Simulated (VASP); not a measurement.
# BaB2 (P6/mmm) in VASP: further runs

Aim: see how the results for BaB2 move with the level of theory and the settings. Levels: PBE, r2SCAN. Tasks: single point, relaxation of cell and atoms.

Program: VASP 6.6.1. These are calculated values, not measurements. Logs are shortened: lines on timing, memory, paths and dates and some standing lists are left out, and cuts for length are marked.

## Step 1: The cell of the first run

Symmetry: P6/mmm, No. 191, hexagonal system. Conventional cell: a = 3.274 Å, b = 3.274 Å, c = 4.928 Å, α = 90.00°, β = 90.00°, γ = 120.00°. Within 4.1 Å of Ba (site symmetry 6/mmm) lie 12 B at 3.11 Å and 6 Ba at 3.27 Å. B (site symmetry -6m2) has 3 B at 1.89 Å within 2.5 Å.

## Step 2: Single point, PBE

File INCAR:

```
SYSTEM = BaB2
PREC = Accurate
ENCUT = 520
EDIFF = 1E-6
ISMEAR = 0
SIGMA = 0.05
LREAL = .FALSE.
LASPH = .TRUE.
NELM = 100
ALGO = Normal
ISIF = 2
LWAVE = .FALSE.
LCHARG = .TRUE.
GGA = PE
LELF = .TRUE.
LVHAR = .TRUE.
NBANDS = 15
```

File KPOINTS:

```
regular mesh
0
G
  10 10 8
  0 0 0
```

File POSCAR:

```
BaB2
1.0
    3.2735725732      0.0000000000      0.0000000000
   -1.6367862866      2.8349970095      0.0000000000
    0.0000000000      0.0000000000      4.9282174406
Ba B
1 2
Direct
    0.0000000000      0.0000000000      0.0000000000
    0.3333333333      0.6666666667      0.5000000000
    0.6666666667      0.3333333333      0.5000000000
```

Potentials or basis: VASP PAW PBE potentials, release 64 (Ba_sv, B).

Launch:

```console
> cat potpaw_PBE.64/Ba_sv/POTCAR potpaw_PBE.64/B/POTCAR > POTCAR
> mpirun -np 1 vasp_std > vasp.out
```

OUTCAR:

```text
SYSTEM = BaB2
   PREC = Accurate
   ENCUT = 520
   EDIFF = 1E-6
   ISMEAR = 0
   LREAL = .FALSE.
   LASPH = .TRUE.
   NELM = 100
   ISIF = 2
   GGA = PE

 ion  position               nearest neighbor table
   1  0.000  0.000  0.000-   2 3.11   3 3.11   2 3.11   3 3.11   2 3.11   2 3.11   3 3.11   3 3.11
                             3 3.11   3 3.11   2 3.11   2 3.11
   2  0.333  0.667  0.500-   3 1.89   3 1.89   3 1.89   1 3.11   1 3.11   1 3.11   1 3.11   1 3.11
                             1 3.11
   3  0.667  0.333  0.500-   2 1.89   2 1.89   2 1.89   1 3.11   1 3.11   1 3.11   1 3.11   1 3.11
                             1 3.11

  LATTYP: Found a hexagonal cell.
 ALAT       =     3.2735725732
 C/A-ratio  =     1.5054553795

  Lattice vectors:

 A1 = (   3.2735725732,   0.0000000000,   0.0000000000)
 A2 = (  -1.6367862866,   2.8349970095,   0.0000000000)
 A3 = (   0.0000000000,   0.0000000000,   4.9282174406)

Analysis of symmetry for initial positions (statically):
=====================================================================
 Subroutine PRICEL returns:
 Original cell was already a primitive cell.

 Routine SETGRP: Setting up the symmetry group for a
 hexagonal supercell.

 Subroutine GETGRP returns: Found 24 space group operations
 (whereof 24 operations were pure point group operations)
 out of a pool of 24 trial point group operations.

The static configuration has the point symmetry D_6h.

Analysis of symmetry for dynamics (positions and initial velocities):
=====================================================================
 Subroutine PRICEL returns:
 Original cell was already a primitive cell.

 Routine SETGRP: Setting up the symmetry group for a
 hexagonal supercell.

 Subroutine GETGRP returns: Found 24 space group operations
 (whereof 24 operations were pure point group operations)
 out of a pool of 24 trial point group operations.

The dynamic configuration has the point symmetry D_6h.

 Subroutine INISYM returns: Found 24 space group operations
 (whereof 24 operations are pure point group operations),
 and found     1 'primitive' translations

----------------------------------------------------------------------------------------

                                     Primitive cell

  volume of cell :      45.7367

  direct lattice vectors                    reciprocal lattice vectors
     3.273572573  0.000000000  0.000000000     0.305476655  0.176367029  0.000000000
    -1.636786287  2.834997009  0.000000000     0.000000000  0.352734058  0.000000000
[... 101 lines left out ...]
   EFERMI =   0.00;   METHOD = LEGACY
   ISMEAR =     0;   SIGMA  =   0.05  broadening in eV -4-tet -1-fermi 0-gaus
   EFERMI_NEDOS =   21; number of points for ismear=-14 and -15
   IALGO  =     38    algorithm
   IMIX   =      4    mixing-type and parameters
     AMIX     =   0.40;   BMIX     =  1.00
     AMIX_MAG =   1.60;   BMIX_MAG =  1.00
  volume/ion in A,a.u.               =      15.25       102.88
  Fermi-wavevector in a.u.,A,eV,Ry     =   1.153524  2.179845 18.104155  1.330618
  Thomas-Fermi vector in A             =   2.290167
   LORBIT       =      0    0 simple, 1 ext, 2 COOP (PROOUT), +10 PAW based schemes
   GGA     = PE    functional components
   LHFCALC =     F    Hartree Fock is set to
   AEXX    =    0.0000 exact exchange contribution
   IVDW    =     0    specifies the selected vdW correction
   LEPSILON=     F    determine dielectric tensor
   LRPA    =     F    only Hartree local field effects (RPA)
 non-spin polarized calculation
 Gauss-broadening in eV      SIGMA  =   0.05
  energy-cutoff  :      520.00
  volume of cell :       45.74
 maximum number of plane-waves:      1249
   NGX = 13   NGY = 13   NGZ = 19

 number of electron      16.0000002 magnetization

 Free energy of the ion-electron system (eV)
  ---------------------------------------------------
  ext. energy  EPLUGINS =         0.00000000
  ---------------------------------------------------
  free energy    TOTEN  =       -14.01128155 eV

  energy without entropy =      -14.00709633  energy(sigma->0) =      -14.00918894

 E-fermi :   4.5526     XC(G=0): -10.7333

 val. band max:        4.5473548458   @ k =   0.1000   0.1000   0.0000
 cond. band min:       4.5536016233   @ k =   0.2000   0.0000   0.1250
 fundamental gap:      0.0062467775
 Fermi energy:         4.5526284735

 k-point     1 :       0.0000    0.0000    0.0000
  band No.  band energies     occupation
      1     -23.7394      2.00000
      2      -8.9435      2.00000
      3      -6.7593      2.00000
      4      -6.7593      2.00000
      5      -5.2220      2.00000
      6       3.8347      2.00000
      7       4.7873      0.00000
      8       5.1285      0.00000
      9       5.1285      0.00000
     10       8.6005      0.00000
     11       8.6005      0.00000
     12      10.7364      0.00000
     13      11.6260      0.00000
     14      11.6260      0.00000
[... 401 lines left out ...]
      2     -10.6838      2.00000
      3      -8.0576      2.00000
      4      -7.9023      2.00000
      5      -2.1915      2.00000
      6      -0.7075      2.00000
      7       2.5315      2.00000
      8       2.9779      2.00000
      9       4.4111      1.99994
     10       6.7809      0.00000
     11      10.4600      0.00000
     12      11.3327      0.00000
     13      11.9346      0.00000
     14      12.8802      0.00000
     15      14.0170      0.00000

 [... further k-points ...]

------------------------ aborting loop because EDIFF is reached ----------------------------------------

  FORCE on cell =-STRESS in cart. coord.  units (eV):
  Direction    XX          YY          ZZ          XY          YZ          ZX
  --------------------------------------------------------------------------------------
  -------------------------------------------------------------------------------------
  Total        0.6795652      0.6795652      0.5427980      0.0000000      0.0000000      0.0000000
  in kB       23.8054998     23.8054998     19.0144774      0.0000000      0.0000000      0.0000000
  external PRESSURE =      22.2084923 kB  Pullay stress =       0.0000000 kB

 VOLUME and BASIS-vectors are now :
 -----------------------------------------------------------------------------
  energy-cutoff  :      520.00
  volume of cell :       45.74
      direct lattice vectors                 reciprocal lattice vectors
     3.273572573  0.000000000  0.000000000     0.305476655  0.176367029  0.000000000
    -1.636786287  2.834997009  0.000000000     0.000000000  0.352734058  0.000000000
     0.000000000  0.000000000  4.928217441     0.000000000  0.000000000  0.202913125

 POSITION                                       TOTAL-FORCE (eV/Angst)
 -----------------------------------------------------------------------------------
      0.00000      0.00000      0.00000        -0.000000      0.000000      0.000000
     -0.00000      1.89000      2.46411         0.000000      0.000000      0.000000
      1.63679      0.94500      2.46411        -0.000000      0.000000      0.000000
 -----------------------------------------------------------------------------------
    total drift:                               -0.000000      0.000000      0.000000

  FREE ENERGIE OF THE ION-ELECTRON SYSTEM (eV)
  ---------------------------------------------------
  free  energy   TOTEN  =       -14.0112815465 eV

  energy  without entropy=      -14.0070963259  energy(sigma->0) =      -14.00918894
```

Run time: 22 s. Hardware: 1 thread of Intel Xeon Platinum 8488C (Sapphire Rapids), shared host; peak memory 0.19 GiB.

Results:

| Item | Value |
| --- | --- |
| Free energy | -14.0113 eV |
| Pressure | 2.2 GPa |
| Band gap on the k mesh | zero (bands 8 and 9 overlap by 2.02 eV) |

Caveat: spin-orbit coupling is left out, which moves the levels of the heavy elements.

## Step 3: Relaxation of cell and atoms, PBE

This run uses another cell than the first one, of 20.58 Å³/atom.

File INCAR:

```
  PREC = Accurate
  ENCUT = 600
  EDIFF = 1E-6
  ISMEAR = 0
  SIGMA = 0.05
  LREAL = False
  LASPH = True
  NELM = 100
  ALGO = Normal
  ISIF = 3
  LWAVE = False
  LCHARG = False
  GGA = PE
  IBRION = 2
  NSW = 80
  EDIFFG = -0.01
```

File KPOINTS:

```
regular mesh
0
Gamma
  10 10 8
```

File POSCAR:

```
BaB2
1.0
    4.0380124549      0.0000000000      0.0000000000
   -2.0190062275      3.4970213668      0.0000000000
    0.0000000000      0.0000000000      4.3722066971
Ba B
1 2
Direct
    0.0000000000      0.0000000000      0.0000000000
    0.3333333333      0.6666666667      0.5000000000
    0.6666666667      0.3333333333      0.5000000000
```

Potentials or basis: VASP PAW PBE potentials, release 64 (Ba_sv, B).

Launch:

```console
> cat potpaw_PBE.64/Ba_sv/POTCAR potpaw_PBE.64/B/POTCAR > POTCAR
> mpirun -np 1 vasp_std > vasp.out
```

OUTCAR:

```text
PREC = Accurate
   ENCUT = 600
   EDIFF = 1E-6
   ISMEAR = 0
   LREAL = False
   LASPH = True
   NELM = 100
   ISIF = 3
   GGA = PE
   IBRION = 2
   NSW = 80
   EDIFFG = -0.01

 ion  position               nearest neighbor table
   1  0.000  0.000  0.000-   2 3.20   3 3.20   2 3.20   3 3.20   3 3.20   3 3.20   2 3.20   2 3.20
                             3 3.20   3 3.20   2 3.20   2 3.20
   2  0.333  0.667  0.500-   1 3.20   1 3.20   1 3.20   1 3.20   1 3.20   1 3.20
   3  0.667  0.333  0.500-   1 3.20   1 3.20   1 3.20   1 3.20   1 3.20   1 3.20

  LATTYP: Found a hexagonal cell.
 ALAT       =     4.0380124549
 C/A-ratio  =     1.0827620633

  Lattice vectors:

 A1 = (   4.0380124549,   0.0000000000,   0.0000000000)
 A2 = (  -2.0190062275,   3.4970213668,   0.0000000000)
 A3 = (   0.0000000000,   0.0000000000,   4.3722066971)

Analysis of symmetry for initial positions (statically):
=====================================================================
 Subroutine PRICEL returns:
 Original cell was already a primitive cell.

 Routine SETGRP: Setting up the symmetry group for a
 hexagonal supercell.

 Subroutine GETGRP returns: Found 24 space group operations
 (whereof 24 operations were pure point group operations)
 out of a pool of 24 trial point group operations.

The static configuration has the point symmetry D_6h.

Analysis of symmetry for dynamics (positions and initial velocities):
=====================================================================
 Subroutine PRICEL returns:
 Original cell was already a primitive cell.

 Routine SETGRP: Setting up the symmetry group for a
 hexagonal supercell.

 Subroutine GETGRP returns: Found 24 space group operations
 (whereof 24 operations were pure point group operations)
 out of a pool of 24 trial point group operations.

The dynamic configuration has the point symmetry D_6h.

 Subroutine INISYM returns: Found 24 space group operations
 (whereof 24 operations are pure point group operations),
 and found     1 'primitive' translations

----------------------------------------------------------------------------------------

                                     Primitive cell

  volume of cell :      61.7400

  direct lattice vectors                    reciprocal lattice vectors
[... 119 lines left out ...]
   LRPA    =     F    only Hartree local field effects (RPA)
 conjugate gradient relaxation of ions
 non-spin polarized calculation
 Gauss-broadening in eV      SIGMA  =   0.05
  energy-cutoff  :      600.00
  volume of cell :       61.74
 maximum number of plane-waves:      2084
   NGX = 17   NGY = 17   NGZ = 17

--------------------------------------- Ionic step        1  -------------------------------------------

 number of electron      15.9999999 magnetization

 Free energy of the ion-electron system (eV)
  ---------------------------------------------------
  ext. energy  EPLUGINS =         0.00000000
  ---------------------------------------------------
  free energy    TOTEN  =       -12.46175026 eV

  energy without entropy =      -12.46023399  energy(sigma->0) =      -12.46099213

 E-fermi :   2.6727     XC(G=0):  -9.4909

 val. band max:        2.5882175217   @ k =   0.5000  -0.0000   0.2500
 cond. band min:       2.6843293735   @ k =   0.3000   0.3000   0.5000
 fundamental gap:      0.0961118518
 Fermi energy:         2.6727370055

 k-point     1 :       0.0000    0.0000    0.0000
  band No.  band energies     occupation
      1     -24.4599      2.00000
      2      -9.6389      2.00000
      3      -9.3417      2.00000
      4      -9.3417      2.00000
      5      -5.5211      2.00000
      6       1.9912      2.00000
      7       1.9912      2.00000
      8       2.5838      1.98812
      9       3.0376      0.00000
     10       3.4919      0.00000
     11       6.8687      0.00000
     12       6.8687      0.00000
[... 449 lines left out ...]
  FREE ENERGIE OF THE ION-ELECTRON SYSTEM (eV)
  ---------------------------------------------------
  free  energy   TOTEN  =       -13.8198721340 eV

  energy  without entropy=      -13.8176049138  energy(sigma->0) =      -13.81873852

[... ionic steps 4 to 7 ...]

--------------------------------------- Ionic step        8  -------------------------------------------

 number of electron      16.0000000 magnetization

------------------------ aborting loop because EDIFF is reached ----------------------------------------
[... 69 lines left out ...]
--------------------------------------- Ionic step       10  -------------------------------------------

 number of electron      16.0000000 magnetization

 Free energy of the ion-electron system (eV)
  ---------------------------------------------------
  ext. energy  EPLUGINS =         0.00000000
  ---------------------------------------------------
  free energy    TOTEN  =       -14.02142393 eV

  energy without entropy =      -14.01756873  energy(sigma->0) =      -14.01949633

 E-fermi :   4.4007     XC(G=0): -10.6313

 val. band max:        4.3961119709   @ k =   0.1000   0.1000   0.2500
 cond. band min:       4.4007780847   @ k =   0.5000  -0.0000   0.3750
 fundamental gap:      0.0046661137
 Fermi energy:         4.4006651670

 k-point     1 :       0.0000    0.0000    0.0000
  band No.  band energies     occupation
      1     -23.8441      2.00000
      2      -9.0392      2.00000
      3      -7.0337      2.00000
      4      -7.0337      2.00000
      5      -5.2546      2.00000
      6       3.6645      2.00000
      7       4.5592      0.00001
      8       4.9511      0.00000
      9       4.9511      0.00000
     10       8.4055      0.00000
     11       8.4055      0.00000
     12      10.3291      0.00000
[... 375 lines left out ...]
  FREE ENERGIE OF THE ION-ELECTRON SYSTEM (eV)
  ---------------------------------------------------
  free  energy   TOTEN  =       -14.0214239330 eV

  energy  without entropy=      -14.0175687258  energy(sigma->0) =      -14.01949633

 reached required accuracy - stopping structural energy minimisation
```

CONTCAR:

```text
BaB2
   1.00000000000000
     3.3062128590733488    0.0000000000106923    0.0000000000000000
    -1.6531064295683529    2.8632643262972444    0.0000000000000000
     0.0000000000000000   -0.0000000000000000    4.9457769726524594
  Ba              B
     1     2
Direct
     0.0000000000000000    0.0000000000000000    0.0000000000000000
     0.3333333332999970    0.6666666667000030    0.5000000000000000
     0.6666666667000030    0.3333333332999970    0.5000000000000000

  0.00000000E+00  0.00000000E+00  0.00000000E+00
  0.00000000E+00  0.00000000E+00  0.00000000E+00
  0.00000000E+00  0.00000000E+00  0.00000000E+00
```

It took 3.1 min on 1 thread of Intel Xeon Platinum 8488C (Sapphire Rapids), shared host; peak memory 0.24 GiB.

What came out:

| Item | Value |
| --- | --- |
| Free energy | -14.0214 eV |
| Relaxed volume | 15.61 Å³/atom |
| Relaxed cell | a = 3.306 Å, b = 3.306 Å, c = 4.946 Å, α = 90.00°, β = 90.00°, γ = 120.00° |
| Space group after relaxing (to 0.1 Å) | P6/mmm (No. 191) |
| Energy gained by relaxing | 519.9 meV/atom |
| Ionic steps | 10 |
| Pressure after relaxing | 0.0 GPa |
| Band gap on the k mesh | zero (bands 8 and 9 overlap by 1.93 eV) |

Step by step:
```csv
step,energy change (eV),largest force (eV/Å),pressure (GPa),volume (Å³)
1,0.0000,0.0000,-10.03,61.74
2,-1.1226,0.0000,-3.18,50.63
3,-1.3581,0.0000,4.30,45.65
4,-1.3670,0.0000,7.30,44.18
5,-1.5557,0.0000,1.38,46.11
6,-1.5557,0.0000,1.44,46.09
7,-1.5594,0.0000,-0.43,47.01
8,-1.5596,0.0000,-0.06,46.82
9,-1.5596,0.0000,-0.09,46.84
10,-1.5597,0.0000,-0.05,46.82
```

Final structure:
```
Ba B
1.0
     3.30621    0.00000    0.00000
    -1.65311    2.86326    0.00000
     0.00000    0.00000    4.94578
Ba B
1 2
Direct
  0.00000 0.00000 0.00000
  0.33333 0.66667 0.50000
  0.66667 0.33333 0.50000
```

Caveat: the volume moved by over 15 % at a fixed basis, so the end points are rough; spin-orbit coupling is left out, which moves the levels of the heavy elements.

(Continued in part 2 of 2.)

The gap in the log of VASP goes by the Fermi energy; the results here count the filled bands.